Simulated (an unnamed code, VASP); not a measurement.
# Two plane-wave programs on Sc3Al

Contents of INCAR:

```
  PREC = Accurate
  ENCUT = 520
  EDIFF = 1E-6
  ISMEAR = -1
  SIGMA = 0.1
  LREAL = F
  LASPH = T
  NELM = 100
  ALGO = Normal
  ISIF = 2
  LWAVE = F
  LCHARG = F
  GGA = PS
  NBANDS = 26
```

Contents of KPOINTS:

```
regular mesh
0
Gamma
  4 4 4
```

The input POSCAR:

```
Sc3Al
1.0
    4.4319900000      0.0000000000      0.0000000000
    0.0000000000      4.4319900000      0.0000000000
    0.0000000000      0.0000000000      4.4319900000
Sc Al
3 1
Direct
    0.4941600000      0.9989900000      0.4762500000
    0.9882300000      0.4777000000      0.5086300000
    0.5013026456      0.4830900000      0.9930900000
    0.0011500000      0.0057400000      0.9906200000
```

Input for the unnamed code:

```yaml
crystal:
  lattice:
    - [4.43199, 0.0, 0.0]
    - [0.0, 4.43199, 0.0]
    - [0.0, 0.0, 4.43199]
  atoms:
    - { symbol: Sc, position: [0.49416, 0.99899, 0.47625] }
    - { symbol: Sc, position: [0.98823, 0.4777, 0.50863] }
    - { symbol: Sc, position: [0.5013026455610234, 0.48309, 0.99309] }
    - { symbol: Al, position: [0.00115, 0.00574, 0.99062] }
basis:
  ecutwfc: 540.0
  xc_grid: 2
kpoints:
  mp_grid:
    grid: [4, 4, 4]
hamiltonian:
  xc: pbesol
scf:
  convergence:
    dr2_threshold: 1.0e-09
  occupations:
    method: fermi_dirac
    width: 0.1
output:
  forces: true
  stress: true
```

Alike in both runs: task single point; functional PBEsol; k mesh 4 × 4 × 4; occupations fermi-dirac, width 0.1 eV; no spin polarisation.

```csv
,VASP,unnamed code
version,VASP 6.6.1,unnamed code
potentials or method,"VASP PAW PBE potentials, release 64 (Sc_sv, Al), cutoff 520 eV","plane waves, PAW"
valence electrons in the cell,36,36
```

```csv
,VASP,unnamed code,unnamed code less VASP
pressure (GPa),-2.0,-2.1,-0.07
"traceless stress, the component that is largest in VASP (GPa)",-0.31,-0.31,+0.002
rms of the force components (eV/Å),0.294,0.292,-0.0015
```

VASP's potentials were made for PBE, not for PBEsol. Atom by atom the forces differ by 0.002 eV/Å (rms over components). The unnamed code's warnings: stress scf threshold loose.
